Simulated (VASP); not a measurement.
A run of VASP 6.6.1:

The input INCAR:

```
SYSTEM = NaF
  PREC = Accurate
  ENCUT = 600
  EDIFF = 1E-6
  ISMEAR = 0
  SIGMA = 0.01
  LREAL = .FALSE.
  LASPH = .TRUE.
  NELM = 120
  ALGO = Normal
  ISIF = 2
  LWAVE = .FALSE.
  LCHARG = .FALSE.
  GGA = CA
  NBANDS = 22
  GGA_COMPAT = .FALSE.
```

File KPOINTS:

```
Automatic mesh
0
G
  6 6 2
  0 0 0
```

File POSCAR:

```
NaF
1.0
    3.8680646492      0.0000000000      0.0000000000
   -1.9340323246      3.3498422497      0.0000000000
    0.0000000000      0.0000000000      4.5513806479
Na F
2 2
Direct
    0.3333333333      0.6666666667     -0.0625000000
    0.6666666667      0.3333333333      0.4375000000
    0.3333333333      0.6666666667      0.4375000000
    0.6666666667      0.3333333333      0.9375000000
```

Potentials or basis: VASP PAW LDA potentials, release 64 (Na_pv, F).

The run is started by

```bash
$ cat potpaw_LDA.64/Na_pv/POTCAR potpaw_LDA.64/F/POTCAR > POTCAR
$ mpirun -np 1 vasp_std > vasp.out
```

Hardware: 1 thread of Intel Xeon 8259CL, with other jobs on the host.

Q: How long does it take, and how much memory?

A: It took 14 s on 1 thread of Intel Xeon 8259CL, with other jobs on the host, peak memory 0.16 GiB. Counts: scf iterations 12, k points 14.
